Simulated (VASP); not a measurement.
Write the native input for VASP 6.6.1 that does the following.

```yaml
Task: single point
Functional: LDA
Potentials_or_basis: VASP PAW LDA potentials, release 64 (Si, O)
Cutoff: 520 eV
k_mesh: 1 × 1 × 1, shifted
Occupations: fermi-dirac, width 0.01 eV
Spin: no spin polarisation
Dipole_correction: no
Further_INCAR_settings: ALGO = Normal; EDIFF = 1e-06; NBANDS = 79
```

The structure of Si7O16 (a cell with a defect) lies in POSCAR:

```
Si7O16
1.0
    0.0000000000      5.0813926894      7.0944098913
    5.0813926894      0.0000000000      7.0944098913
    5.0813926894      5.0813926894      0.0000000000
Si O
7 16
Direct
    0.2285279671      0.2308584633      0.5154708453
    0.7697507586      0.7715424608      0.9744744135
    0.1711674853      0.6010546002      0.1107014576
    0.5852143449      0.1848456645      0.6148032637
    0.4133628933      0.8170862581      0.3842849169
    0.8267684120      0.4017599768      0.8829834992
   -0.0007354185      0.0012867494      0.2480304332
   -0.0124210011      0.3443245873      0.6550746485
    0.6076028273      0.8073324781      0.2010969089
    0.4477379327      0.4471653760      0.6018899135
    1.0316854221      0.8125238104      0.2016730337
    0.3921071637      0.1932326084      0.6152998343
    1.0113649017      0.6570893386      0.9856814668
    0.2124699783      0.8955065538      0.3156473897
    0.6100317950      0.4041528952      0.9528699559
   -0.0340332341      0.1918854701      0.0473135765
    0.5505801646      0.5551125506      0.4976729584
    0.3206790508     -0.0022960888      0.5036001563
    0.7724211729      0.6166358620      0.8952342278
    0.3891257756      0.5974885760      0.9692729201
    0.7870279406      0.1049135075      0.4247078189
    0.2236917500      0.3877946299      0.2852209575
    0.6761274814      1.0061669000      0.8238526908
```

One way to write it, as run:

INCAR

```
PREC = Accurate
ENCUT = 520
EDIFF = 1E-6
ISMEAR = -1
SIGMA = 0.01
LREAL = F
LASPH = T
NELM = 120
ALGO = Normal
ISIF = 2
LWAVE = F
LCHARG = T
GGA = CA
LELF = T
LVHAR = T
NBANDS = 79
GGA_COMPAT = F
```

KPOINTS

```
Automatic mesh
0
Gamma
  1 1 1
  0.25 0.25 0.25
```

Potentials or basis: VASP PAW LDA potentials, release 64 (Si, O).

Run with:

```bash
$ cat potpaw_LDA.64/Si/POTCAR potpaw_LDA.64/O/POTCAR > POTCAR
$ mpirun -np 1 vasp_std > vasp.out
```

Results of the run:

```
Pressure               : -11.5 GPa
Largest force          : 0.508 eV/Å
Band gap on the k mesh : 3.08 eV
```

Wall time 5.1 min on 1 thread of Intel Xeon 8481C (shared host), peak memory 0.44 GiB.
